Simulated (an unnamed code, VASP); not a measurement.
# Two plane-wave programs on ScInSbP3

```xyz
6
Lattice="4.9832 0.0000 0.0000 -2.4916 4.3156 0.0000 0.0000 0.0000 6.7395" Properties=species:S:1:pos:R:3 pbc="T T T"
Sc    0.0000    2.8770    3.3697
In    0.0000    0.0000    3.3697
Sb    0.0000    2.8770    0.0000
P     2.4916    1.4385    1.1299
P     2.4916    1.4385    5.6096
P     2.4916    1.4385    3.3697
```

Alike in both runs: functional PBE; k mesh 6 × 6 × 4; occupations gaussian, width 0.1 eV; no spin polarisation.

The unnamed code relaxed the structure, and its values are those at the end. VASP's run is a single point on that final structure, the one shown.

```csv
,VASP,unnamed code
version,VASP 6.6.1,unnamed code
potentials or method,"VASP PAW PBE potentials, release 64 (Sc_sv, In_d, Sb, P)","scalar-relativistic, plane waves, PAW"
plane-wave cutoff (eV),520,420
valence electrons in the cell,44,54
```

|  | VASP | unnamed code | unnamed code less VASP |
| --- | --- | --- | --- |
| gap on the k mesh at the Fermi level (eV) | none | none | - |
| pressure (GPa) | -0.2 | -0.1 | +0.07 |
| rms of the force components (eV/Å) | 0.006 | 0.007 | +0.0009 |

A gap of «none» marks a metal or a gap that the smearing closes. VASP's potentials hold 44 valence electrons a cell and the unnamed code's 54, so a difference there can come from the potentials and not from the codes.

Spin-orbit coupling is off throughout.

Time and hardware:

|  | unnamed code | VASP |
| --- | --- | --- |
| wall time | 227 s | not given |
| run on | 1 thread | 1 core |
| processor | AMD EPYC 7571 | virtual AMD Turin |
| launch command | `dft run input.yaml --threads 1 --pin off --max-ram 2560MiB --backend cpu --events-out ev --progress --plain --runs-dir out` | `mpirun -np 1 vasp_std > vasp.out` |

Each run was timed once on a shared host, so it is rough. The unnamed code's time covers its whole relaxation, of 6 steps. The unnamed code was a development build.
